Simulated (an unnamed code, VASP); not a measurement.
# Two plane-wave programs on YRe3Pb

The input INCAR:

```
SYSTEM = YRe3Pb
PREC = Accurate ; ENCUT = 520
EDIFF = 1E-6 ; ISMEAR = 0
SIGMA = 0.1 ; LREAL = .FALSE.
LASPH = .TRUE. ; NELM = 80
ALGO = Normal ; ISIF = 2
LWAVE = .FALSE. ; LCHARG = .FALSE.
GGA = PE ; NBANDS = 31
```

File KPOINTS:

```
Automatic mesh
0
G
  4 4 4
  0 0 0
```

The input POSCAR:

```
YRe3Pb
1.0
    5.0675871000      0.0000000000      0.0000000000
    0.0000000000      5.0675871000      0.0000000000
    0.0000000000      0.0000000000      5.0675871000
Y Re Pb
1 3 1
Direct
    0.0000000000      0.0000000000      0.0000000000
    0.5000000000      0.0000000000      0.0000000000
    0.0000000000      0.5000000000      0.0000000000
    0.0000000000      0.0000000000      0.5000000000
    0.5000000000      0.5000000000      0.5000000000
```

Input for the unnamed code:

```yaml
crystal:
  lattice:
    - [5.0675871, 0.0, 0.0]
    - [0.0, 5.0675871, 0.0]
    - [0.0, 0.0, 5.0675871]
  atoms:
    - { symbol: "Y", position: [0.0, 0.0, 0.0] }
    - { symbol: Re, position: [0.5, 0.0, 0.0] }
    - { symbol: Re, position: [0.0, 0.5, 0.0] }
    - { symbol: Re, position: [0.0, 0.0, 0.5] }
    - { symbol: Pb, position: [0.5, 0.5, 0.5] }
basis:
  ecutwfc: 420
kpoints:
  mp_grid: { grid: [4, 4, 4] }
hamiltonian:
  xc: pbe
scf:
  occupations: { method: gaussian, width: 0.1 }
  lower_state_search: "off"
output:
  forces: true
  stress: true
  eigenvalues: true
```

Alike in both runs: task single point; functional PBE; k mesh 4 × 4 × 4; occupations gaussian, width 0.1 eV; no spin polarisation.

```csv
,VASP,unnamed code
version,VASP 6.6.1,unnamed code
potentials or method,"VASP PAW PBE potentials, release 64 (Y_sv, Re, Pb_d)","scalar-relativistic, plane waves, PAW"
plane-wave cutoff (eV),520,420
valence electrons in the cell,46,70
```

```csv
,VASP,unnamed code,unnamed code less VASP
gap on the k mesh at the Fermi level (eV),none,none,-
pressure (GPa),-6.5,-6.5,-0.04
```

A gap of «none» marks a metal or a gap that the smearing closes. The functional is the same, so the differences come from potentials, cutoffs and numerics. VASP's potentials hold 46 valence electrons a cell and the unnamed code's 70, so a difference there can come from the potentials and not from the codes.

Neither program's run includes spin-orbit coupling.

Cost of the runs:

- unnamed code: 2.6 s of wall time on 1 thread of an Intel Xeon 6975P-C (Granite Rapids), started by `dft run input.yaml --threads 1 --pin off --max-ram 2048MiB --backend cpu --events-out ev --progress --plain --runs-dir out`.

Each run was timed once on a shared host, so it is rough. A run may also have computed things that aren't shown. The unnamed code was a development build.
